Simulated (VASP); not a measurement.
# PbSe (I4/mmm) in VASP: single point with r2SCAN

Aim: the single point of PbSe with r2SCAN.

Program: VASP 6.6.1. These are calculated values, not measurements. Logs are shortened: lines on timing, memory, paths and dates and some standing lists are left out, and cuts for length are marked.

## (1) The cell of the first run

The structure is tetragonal, space group I4/mmm (No. 139). Conventional cell: a = 4.368 Å, b = 4.368 Å, c = 5.992 Å, α = 90.00°, β = 90.00°, γ = 90.00°. Within 3.9 Å of Pb (site symmetry 4/mmm) lie 6 Se at 3.00 to 3.09 Å. Se (site symmetry 4/mmm) has 6 Pb at 3.00 to 3.09 Å within 3.9 Å.

## (2) Single point, r2SCAN, non-collinear spin, zero start, spin-orbit coupling (uniaxial z strain -3.0%)

File POSCAR:

```
PbSe
1.0
    0.0000000000      3.0887022195      2.9960411529
    3.0887022195      0.0000000000      2.9960411529
    3.0887022195      3.0887022195      0.0000000000
Pb Se
1 1
Direct
    0.0000000000      0.0000000000      0.0000000000
    0.5000000000      0.5000000000      0.5000000000
```

File INCAR.step1:

```
SYSTEM = PbSe
ALGO     = Normal         ! electronic algorithm
EDIFF    = 1E-4           ! SCF threshold, eV
ENCUT    = 520            ! plane-wave cutoff, eV
GGA      = PE             ! functional
GGA_COMPAT= .False.      
ISMEAR   = -1             ! smearing method
LASPH    = .True.         ! aspherical terms in the spheres
LCHARG   = .False.        ! write CHGCAR
LNONCOLLINEAR= .True.         ! non-collinear magnetism
LREAL    = .False.        ! projectors in reciprocal space
LSORBIT  = .True.         ! spin-orbit coupling
LWAVE    = .True.         ! write WAVECAR
MAGMOM   = 0 0 0 0 0 0    ! initial moments
NBANDS   = 32             ! bands
NELM     = 150            ! most SCF steps
PREC     = Accurate       ! precision mode
SIGMA    = 0.02           ! smearing width, eV
```

File INCAR.step2:

```
SYSTEM = PbSe
ALGO     = Normal         ! electronic algorithm
EDIFF    = 1E-6           ! SCF threshold, eV
ENCUT    = 520            ! plane-wave cutoff, eV
GGA_COMPAT= .False.      
ISIF     = 2              ! what is computed and relaxed
ISMEAR   = -1             ! smearing method
ISTART   = 1            
LASPH    = .True.         ! aspherical terms in the spheres
LCHARG   = .True.         ! write CHGCAR
LMIXTAU  = .True.       
LNONCOLLINEAR= .True.         ! non-collinear magnetism
LORBIT   = 11             ! projections on sites
LORBMOM  = .True.       
LREAL    = .False.        ! projectors in reciprocal space
LSORBIT  = .True.         ! spin-orbit coupling
LVHAR    = .True.       
LWAVE    = .False.        ! write WAVECAR
MAGMOM   = 0 0 0 0 0 0    ! initial moments
METAGGA  = R2SCAN         ! meta-GGA
NBANDS   = 32             ! bands
NELM     = 150            ! most SCF steps
PREC     = Accurate       ! precision mode
SIGMA    = 0.02           ! smearing width, eV
```

File KPOINTS:

```
k-points
0
Gamma
  8 8 8
  0 0 0
```

Potentials or basis: VASP PAW PBE potentials, release 64 (Pb_d, Se).

Run with:

```sh
> cat potpaw_PBE.64/Pb_d/POTCAR potpaw_PBE.64/Se/POTCAR > POTCAR
> cp INCAR.step1 INCAR
> mpirun -np 1 vasp_ncl > vasp.out
> cp INCAR.step2 INCAR
> mpirun -np 1 vasp_ncl > vasp.out
```

OUTCAR:

```text
SYSTEM = PbSe
   EDIFF = 1E-6
   ENCUT = 520
   ISIF = 2
   ISMEAR = -1
   ISTART = 1
   LASPH = .True.
   LNONCOLLINEAR = .True.
   LORBIT = 11
   LREAL = .False.
   LSORBIT = .True.
   METAGGA = R2SCAN
   NELM = 150
   PREC = Accurate

 ion  position               nearest neighbor table
   1  0.000  0.000  0.000-   2 3.00   2 3.00   2 3.09   2 3.09   2 3.09   2 3.09
   2  0.500  0.500  0.500-   1 3.00   1 3.00   1 3.09   1 3.09   1 3.09   1 3.09

  LATTYP: Found a body centered tetragonal cell.
 ALAT       =     4.3680845689
 C/A-ratio  =     1.3717871555

  Lattice vectors:

 A1 = (   0.0000000000,  -3.0887022195,  -2.9960411529)
 A2 = (   0.0000000000,   3.0887022195,  -2.9960411529)
 A3 = (   3.0887022195,   0.0000000000,   2.9960411529)

Analysis of symmetry for initial positions (statically):
=====================================================================
 Subroutine PRICEL returns:
 Original cell was already a primitive cell.

 Routine SETGRP: Setting up the symmetry group for a
 body centered tetragonal supercell.

 Subroutine GETGRP returns: Found 16 space group operations
 (whereof 16 operations were pure point group operations)
 out of a pool of 16 trial point group operations.

The static configuration has the point symmetry D_4h.

Analysis of symmetry for dynamics (positions and initial velocities):
=====================================================================
 Subroutine PRICEL returns:
 Original cell was already a primitive cell.

 Routine SETGRP: Setting up the symmetry group for a
 body centered tetragonal supercell.

 Subroutine GETGRP returns: Found 16 space group operations
 (whereof 16 operations were pure point group operations)
 out of a pool of 16 trial point group operations.

The dynamic configuration has the point symmetry D_4h.

Analysis of structural, dynamic, and magnetic symmetry:
=====================================================================
 Subroutine PRICEL returns:
 Original cell was already a primitive cell.

 Routine SETGRP: Setting up the symmetry group for a
 body centered tetragonal supercell.

 Subroutine GETGRP returns: Found 16 space group operations
 (whereof 16 operations were pure point group operations)
 out of a pool of 16 trial point group operations.

The overall configuration has the point symmetry D_4h.

 Subroutine INISYM returns: Found 16 space group operations
 (whereof 16 operations are pure point group operations),
 and found     1 'primitive' translations

----------------------------------------------------------------------------------------

                                     Primitive cell

  volume of cell :      57.1650

  direct lattice vectors                    reciprocal lattice vectors
     0.000000000  3.088702220  2.996041153    -0.161880286  0.161880286  0.166886893
     3.088702220  0.000000000  2.996041153     0.161880286 -0.161880286  0.166886893
     3.088702220  3.088702220  0.000000000     0.161880286  0.161880286 -0.166886893

  length of vectors
     4.303062164  4.303062164  4.368084569     0.283304941  0.283304941  0.283304941

  position of ions in fractional coordinates (direct lattice)
     0.000000000  0.000000000  0.000000000
     0.500000000  0.500000000  0.500000000

  ion indices of the primitive-cell ions
   primitive index   ion index
                 1           1
                 2           2

----------------------------------------------------------------------------------------

 KPOINTS: k-points

Automatic generation of k-mesh.
 Grid dimensions read from file:
 generate k-points for:    8    8    8

 Generating k-lattice:

  Cartesian coordinates                     Fractional coordinates (reciprocal lattice)
    -0.020235036  0.020235036  0.020860862     0.125000000  0.000000000  0.000000000
     0.020235036 -0.020235036  0.020860862     0.000000000  0.125000000  0.000000000
     0.020235036  0.020235036 -0.020860862     0.000000000  0.000000000  0.125000000
[... 96 lines left out ...]

 Free energy of the ion-electron system (eV)
  ---------------------------------------------------
  ext. energy  EPLUGINS =         0.00000000
  ---------------------------------------------------
  free energy    TOTEN  =       -72.31279656 eV

  energy without entropy =      -72.31266155  energy(sigma->0) =      -72.31272905

 E-fermi :   5.0379     XC(G=0): -10.0828

 val. band max:        4.9813859513   @ k =   0.5000  -0.0000   0.0000
 cond. band min:       5.0943247023   @ k =   0.5000  -0.0000   0.0000
 fundamental gap:      0.1129387510
 Fermi energy:         5.0378553262

 k-point     1 :       0.0000    0.0000    0.0000
  band No.  band energies     occupation
      1     -13.9949      1.00000
      2     -13.9949      1.00000
      3     -13.9842      1.00000
      4     -13.9842      1.00000
      5     -11.4306      1.00000
      6     -11.4306      1.00000
[... 829 lines left out ...]
     31      15.0394      0.00000
     32      15.0394      0.00000

 [... further k-points ...]

------------------------ aborting loop because EDIFF is reached ----------------------------------------

  FORCE on cell =-STRESS in cart. coord.  units (eV):
  Direction    XX          YY          ZZ          XY          YZ          ZX
  --------------------------------------------------------------------------------------
  -------------------------------------------------------------------------------------
  Total        0.0891953      0.0891953      1.5487360      0.0000000      0.0000000     -0.0000000
  in kB        2.4999013      2.4999013     43.4068345      0.0000000      0.0000000     -0.0000000
  external PRESSURE =      16.1355457 kB  Pullay stress =       0.0000000 kB

 VOLUME and BASIS-vectors are now :
 -----------------------------------------------------------------------------
  energy-cutoff  :      520.00
  volume of cell :       57.16
      direct lattice vectors                 reciprocal lattice vectors
     0.000000000  3.088702220  2.996041153    -0.161880286  0.161880286  0.166886893
     3.088702220  0.000000000  2.996041153     0.161880286 -0.161880286  0.166886893
     3.088702220  3.088702220  0.000000000     0.161880286  0.161880286 -0.166886893

 POSITION                                       TOTAL-FORCE (eV/Angst)
 -----------------------------------------------------------------------------------
      0.00000      0.00000      0.00000         0.000000      0.000000     -0.000000
      3.08870      3.08870      2.99604         0.000000      0.000000      0.000000
 -----------------------------------------------------------------------------------
    total drift:                                0.000000     -0.000000     -0.000000

  FREE ENERGIE OF THE ION-ELECTRON SYSTEM (eV)
  ---------------------------------------------------
  free  energy   TOTEN  =       -72.3127965570 eV

  energy  without entropy=      -72.3126615498  energy(sigma->0) =      -72.31272905

 orbital moment (x)

 # of ion     p       d       tot
 ----------------------------------------
  1         0.000   0.000   0.000
  2        -0.000   0.000  -0.000
 ----------------------------------------
           -0.000   0.000  -0.000

 orbital moment (y)

 # of ion     p       d       tot
 ----------------------------------------
  1         0.000   0.000   0.000
  2        -0.000  -0.000  -0.000
 ----------------------------------------
           -0.000   0.000  -0.000

 orbital moment (z)

 # of ion     p       d       tot
 ----------------------------------------
  1         0.000   0.000   0.000
  2         0.000   0.000   0.000
 ----------------------------------------
            0.000   0.000   0.000

 Spin-Orbit-Coupling matrix elements

 Ion:    1  E_soc:     -0.7872821
 l=   1
     0.0000000    -0.0671976    -0.0647100
    -0.0671976     0.0000000    -0.0671976
    -0.0647100    -0.0671976     0.0000000
 l=   2
     0.0000000    -0.0130230     0.0000000    -0.0130230    -0.0518299
    -0.0130230     0.0000000    -0.0388575    -0.0130242    -0.0129605
     0.0000000    -0.0388575     0.0000000    -0.0388575     0.0000000
    -0.0130230    -0.0130242    -0.0388575     0.0000000    -0.0129605
    -0.0518299    -0.0129605     0.0000000    -0.0129605     0.0000000
 l=   3
     0.0000000     0.0000000     0.0000000     0.0000000     0.0000000     0.0000000     0.0000000
     0.0000000     0.0000000     0.0000000     0.0000000     0.0000000     0.0000000     0.0000000
     0.0000000     0.0000000     0.0000000     0.0000000     0.0000000     0.0000000     0.0000000
     0.0000000     0.0000000     0.0000000     0.0000000     0.0000000     0.0000000     0.0000000
     0.0000000     0.0000000     0.0000000     0.0000000     0.0000000     0.0000000     0.0000000
     0.0000000     0.0000000     0.0000000     0.0000000     0.0000000     0.0000000     0.0000000
     0.0000000     0.0000000     0.0000000     0.0000000     0.0000000     0.0000000     0.0000000

 Ion:    2  E_soc:     -0.0457270
 l=   1
     0.0000000    -0.0076551    -0.0075953
    -0.0076551     0.0000000    -0.0076551
    -0.0075953    -0.0076551     0.0000000
 l=   2
     0.0000000    -0.0000015     0.0000000    -0.0000015     0.0000139
    -0.0000015     0.0000000     0.0000128    -0.0000020     0.0000038
     0.0000000     0.0000128     0.0000000     0.0000128     0.0000000
    -0.0000015    -0.0000020     0.0000128     0.0000000     0.0000038
     0.0000139     0.0000038     0.0000000     0.0000038     0.0000000
 l=   3
     0.0000000     0.0000000     0.0000000     0.0000000     0.0000000     0.0000000     0.0000000
     0.0000000     0.0000000     0.0000000     0.0000000     0.0000000     0.0000000     0.0000000
     0.0000000     0.0000000     0.0000000     0.0000000     0.0000000     0.0000000     0.0000000
     0.0000000     0.0000000     0.0000000     0.0000000     0.0000000     0.0000000     0.0000000
     0.0000000     0.0000000     0.0000000     0.0000000     0.0000000     0.0000000     0.0000000
     0.0000000     0.0000000     0.0000000     0.0000000     0.0000000     0.0000000     0.0000000
     0.0000000     0.0000000     0.0000000     0.0000000     0.0000000     0.0000000     0.0000000

 total charge

# of ion       s       p       d       tot
------------------------------------------
    1        1.468   0.540   9.836  11.845
    2        1.465   2.383   0.018   3.866
--------------------------------------------------
tot          2.933   2.923   9.855  15.711

 magnetization (x)

# of ion       s       p       d       tot
------------------------------------------
    1       -0.000  -0.000  -0.000  -0.000
    2       -0.000   0.000  -0.000   0.000
--------------------------------------------------
tot         -0.000  -0.000  -0.000  -0.000

 magnetization (y)

# of ion       s       p       d       tot
------------------------------------------
    1        0.000   0.000   0.000   0.000
    2        0.000   0.000   0.000   0.000
--------------------------------------------------
tot          0.000   0.000   0.000   0.000

 magnetization (z)

# of ion       s       p       d       tot
------------------------------------------
    1        0.000   0.000   0.000   0.000
    2       -0.000   0.000   0.000  -0.000
--------------------------------------------------
tot         -0.000   0.000   0.000   0.000
```

It took 11 min on 1 thread of Intel Xeon Platinum 8488C (Sapphire Rapids), shared host; peak memory 0.46 GiB.

Results:

```yaml
Free_energy: -72.3128 eV
Pressure: 1.6 GPa
Net_moment: 0.00 μB per cell
Valence_electrons_inside_the_program's_atomic_spheres: Pb 11.85; Se 3.87
```

Moments on the atoms (μB; x, y, z):
```
Pb  0.00 0.00 0.00
Se  0.00 0.00 0.00
```

Caveat: the cell differs from its parent crystal (uniaxial z strain -3.0%); the PAW data sets were made with another functional, which shifts forces and pressure a little.
